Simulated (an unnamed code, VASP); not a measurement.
## BaS in VASP and in the unnamed code

```
Ba S
1.0
     5.27199    0.00000    0.00000
    -2.63600    4.56568    0.00000
     0.00000    0.00000    6.25301
Ba S
2 2
Direct
  0.33333 0.66667 0.93750
  0.66667 0.33333 0.43750
  0.33333 0.66667 0.43750
  0.66667 0.33333 0.93750
```

Alike in both runs: task single point; functional PBE; k mesh 6 × 6 × 4; no spin polarisation.

|  | VASP | unnamed code |
| --- | --- | --- |
| version | VASP 6.6.1 | unnamed code |
| potentials or method | VASP PAW PBE potentials, release 64 (Ba_sv, S) | plane waves, PAW |
| plane-wave cutoff (eV) | 520 | 420 |
| occupations | gaussian, width 0.01 eV | fixed |
| valence electrons in the cell | 32 | 32 |

VASP gave:

* gap on the k mesh at the Fermi level (eV): 2.38
* pressure (GPa): 2.9
* traceless stress, the component that is largest in VASP (GPa): 0.39

**Question.** Which values does the unnamed code return?

**Answer.** gap on the k mesh at the Fermi level (eV): 2.48; pressure (GPa): 2.3; traceless stress, the component that is largest in VASP (GPa): 0.30.

The unnamed code's warnings: structure snapped to symmetry.

Spin-orbit coupling is off throughout.

Time and hardware:

- unnamed code: 2.3 s of wall time on 2 threads of an Arm Neoverse V1, started by `dft run input.yaml --threads 2 --pin off --max-ram 2764MiB --backend cpu --events-out ev --progress --plain --runs-dir out`.

Each time is that of a single run on a host shared with other jobs, which can slow it. A run may also have computed things that aren't shown. The unnamed code was a development build.
